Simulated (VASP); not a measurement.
Here is a VASP 6.6.1 calculation.

Contents of POSCAR:

```
Hf7SnO15
1.0
    0.0000000000      5.0697034800      5.1017273300
    5.2943205200      0.0000000000      5.1017273300
    5.2943205200      5.0697034800      0.0000000000
Hf Sn O
7 1 15
Direct
    0.2472316000      0.0108014900      0.0249079100
    0.2667842500      0.4768667000      0.9933087400
    0.7801168300      0.9756812300      0.4913929300
    0.2281771300      0.0243261500      0.5061726300
    0.7234121800      0.5171958200     -0.0095829600
    0.2491661700      0.4947829400      0.4702584600
    0.7650957300      1.0205785000      0.9534166500
    0.7224033000      0.5222027400      0.4858980200
    0.0193581300      0.3396636600      0.0679038800
    0.5289300400      0.8586906400      0.5513348000
    0.3774703900      0.4256318100      0.6995563700
    0.9029141700      0.9683315200      0.1707925200
    0.1510850400      0.3669472000      0.3417709000
    0.6319341500      0.8672935300      0.8760992200
    0.3497367100      0.6588101900      0.1014103800
    0.8528402800      0.1493658000      0.6044256600
    0.1451803200      0.8530414200      0.4040610700
    0.6324768900      0.3693707000      0.8888321300
    0.4191892400      0.0764985800      0.1450923600
    0.9025563900      0.5928147000      0.6394319300
    0.1831503900      0.1539432300      0.7344033700
    0.0688164200      0.7841851200      0.8550618800
    0.5873871700      0.2990135400      0.3366177900
```

The input INCAR.step1:

```
SYSTEM = Hf7SnO15
ALGO     = Normal         ! electronic algorithm
EDIFF    = 1E-5           ! SCF threshold, eV
ENCUT    = 520            ! plane-wave cutoff, eV
GGA      = PE             ! functional
GGA_COMPAT= .FALSE.      
ISIF     = 2              ! what is computed and relaxed
ISMEAR   = -1             ! smearing method
LASPH    = .TRUE.         ! aspherical terms in the spheres
LCHARG   = .FALSE.        ! write CHGCAR
LREAL    = .FALSE.        ! projectors in reciprocal space
LWAVE    = .TRUE.         ! write WAVECAR
NBANDS   = 104            ! bands
NELM     = 120            ! most SCF steps
PREC     = Accurate       ! precision mode
SIGMA    = 0.01           ! smearing width, eV
```

The input INCAR.step2:

```
SYSTEM = Hf7SnO15
AEXX     = 0.25           ! exact-exchange fraction
ALGO     = Normal         ! electronic algorithm
EDIFF    = 1E-6           ! SCF threshold, eV
ENCUT    = 520            ! plane-wave cutoff, eV
GGA      = PE             ! functional
GGA_COMPAT= .FALSE.      
ISIF     = 2              ! what is computed and relaxed
ISMEAR   = -1             ! smearing method
ISTART   = 1            
LASPH    = .TRUE.         ! aspherical terms in the spheres
LCHARG   = .FALSE.        ! write CHGCAR
LHFCALC  = .TRUE.         ! exact exchange
LREAL    = .FALSE.        ! projectors in reciprocal space
LWAVE    = .FALSE.        ! write WAVECAR
NBANDS   = 104            ! bands
NELM     = 120            ! most SCF steps
PREC     = Accurate       ! precision mode
PRECFOCK = Fast         
SIGMA    = 0.01           ! smearing width, eV
```

The input KPOINTS:

```
k-points
0
G
  1 1 1
  0 0 0
```

Potentials or basis: VASP PAW PBE potentials, release 64 (Hf_pv, Sn_d, O).

Run with:

```bash
$ cat potpaw_PBE.64/Hf_pv/POTCAR potpaw_PBE.64/Sn_d/POTCAR potpaw_PBE.64/O/POTCAR > POTCAR
$ cp INCAR.step1 INCAR
$ mpirun -np 1 vasp_gam > vasp.out
$ cp INCAR.step2 INCAR
$ mpirun -np 1 vasp_gam > vasp.out
```

Question: Predict the largest force.

Answer: 0.327 eV/Å.

Question: Estimate the pressure.

Answer: -9.4 GPa.

Stress tensor (GPa, compression positive):
```
 -8.59  -0.25   0.72
 -0.25 -12.16   0.34
  0.72   0.34  -7.49
```

Caveat: the k points lie up to 1.06 Å⁻¹ apart, too coarse for converged energies, forces and pressures; the PAW data sets were made with another functional, which shifts forces and pressure a little.

The PBE0 single point behind this (23 atoms in its input) took 5 min of wall time on one MPI rank of Intel Xeon 8259CL. The host was shared with other jobs.
